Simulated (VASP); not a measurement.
Wanted: the native input for a VASP 6.6.1 run.

* Task: single point
* Functional: PBE
* Potentials or basis: VASP PAW PBE potentials, release 64 (W_sv, F)
* Cutoff: 520 eV
* k mesh: 6 × 6 × 6
* Occupations: gaussian, width 0.1 eV
* Spin: no spin polarisation
* Dipole correction: no
* Further INCAR settings: ALGO = Normal; EDIFF = 1e-07; NBANDS = 67

The structure of W3F2 lies in POSCAR:

```
W3F2
1.0
    2.8732163336      1.6588522236      5.0922414670
   -2.8732163336      1.6588522236      5.0922414670
    0.0000000000     -3.3177044474      5.0922414670
W F
6 4
Direct
    0.0061156249      0.4938843751      0.7500000000
    0.7500000000      0.0061156249      0.4938843751
    0.4938843751      0.7500000000      0.0061156249
    0.9938843751      0.5061156249      0.2500000000
    0.2500000000      0.9938843751      0.5061156249
    0.5061156249      0.2500000000      0.9938843751
    0.9288927187      0.9288927187      0.9288927187
    0.5711072813      0.5711072813      0.5711072813
    0.0711072813      0.0711072813      0.0711072813
    0.4288927187      0.4288927187      0.4288927187
```

The input as run:

INCAR

```
SYSTEM = W3F2
  PREC = Accurate
  ENCUT = 520
  EDIFF = 1E-7
  ISMEAR = 0
  SIGMA = 0.1
  LREAL = .FALSE.
  LASPH = .TRUE.
  NELM = 60
  ALGO = Normal
  ISIF = 2
  LWAVE = .FALSE.
  LCHARG = .FALSE.
  GGA = PE
  NBANDS = 67
```

KPOINTS

```
Automatic mesh
0
G
  6 6 6
  0 0 0
```

Potentials or basis: VASP PAW PBE potentials, release 64 (W_sv, F).

Run with:

```console
$ cat potpaw_PBE.64/W_sv/POTCAR potpaw_PBE.64/F/POTCAR > POTCAR
$ mpirun -np 1 vasp_std > vasp.out
```

It gave:

```json
{
  "Pressure": "0.8 GPa",
  "Largest force": "0.051 eV/Å",
  "Band gap on the k mesh": "zero (bands 56 and 57 overlap by 0.72 eV)"
}
```

Caveat: spin-orbit coupling is left out, which moves the levels of the heavy elements.

Wall time 4.4 min on 1 thread of Intel(R) Xeon(R) Platinum 8488C (Sapphire Rapids), with other jobs on the host, peak memory 0.45 GiB.
